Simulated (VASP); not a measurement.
The system is BeTeO4.

```xyz
6
Lattice="3.4071 0.0000 0.0000 0.0000 3.4071 0.0000 0.0000 0.0000 4.8124" Properties=species:S:1:pos:R:3 pbc="T T T"
Be    0.0000    0.0000    0.0000
Te    1.7035    1.7035    2.4062
O     1.7035    0.0000    3.6180
O     0.0000    1.7035    1.1944
O     1.7035    0.0000    1.1944
O     0.0000    1.7035    3.6180
```

| Property | Result |
| --- | --- |
| Program | VASP 6.6.1 |
| Task | relaxation of cell and atoms |
| Functional | r2SCAN |
| Dispersion | rVV10 |
| Potentials or basis | VASP PAW PBE potentials, release 64 (Be, Te, O) |
| Cutoff | 660 eV |
| k mesh | 6 × 6 × 6 |
| Occupations | fermi-dirac, width 0.03 eV |
| Spin | no spin polarisation |

At the start: pressure -4.6 GPa; volume 9.31 Å³/atom.

**Question.** Where does the relaxation end?

**Answer.** Over 6 steps the energy falls by 3.8 meV/atom and the volume is 9.11 Å³/atom (-2.1 %); space group P4/mmm (No. 123, to 0.1 Å) before and after.

The path:
```tsv
step	energy change (eV)	largest force (eV/Å)	pressure (GPa)	volume (Å³)
1	0.0000	0.3189	-4.56	55.86
2	-0.0058	0.2962	4.35	53.75
3	-0.0225	0.0031	-0.01	54.70
4	-0.0225	0.0036	0.09	54.68
5	-0.0226	0.0168	0.21	54.65
6	-0.0228	0.0081	0.16	54.66
```

Final structure:
```
Be Te O
1.0
     3.38051    0.00000    0.00000
     0.00000    3.38051    0.00000
     0.00000    0.00000    4.78346
Be Te O
1 1 4
Direct
  0.00000 0.00000 0.00000
  0.50000 0.50000 0.50000
  0.50000 0.00000 0.75001
  0.00000 0.50000 0.24999
  0.50000 0.00000 0.24999
  0.00000 0.50000 0.75001
```

Caveat: the PAW data sets were made with another functional, which shifts forces and pressure a little.

Time and hardware: the VASP run behind this (6 atoms in its input) took 23 min (wall time) on one MPI rank of virtual AMD Turin. Command: `mpirun -np 1 vasp_std > vasp.out`. The host was shared with other jobs.
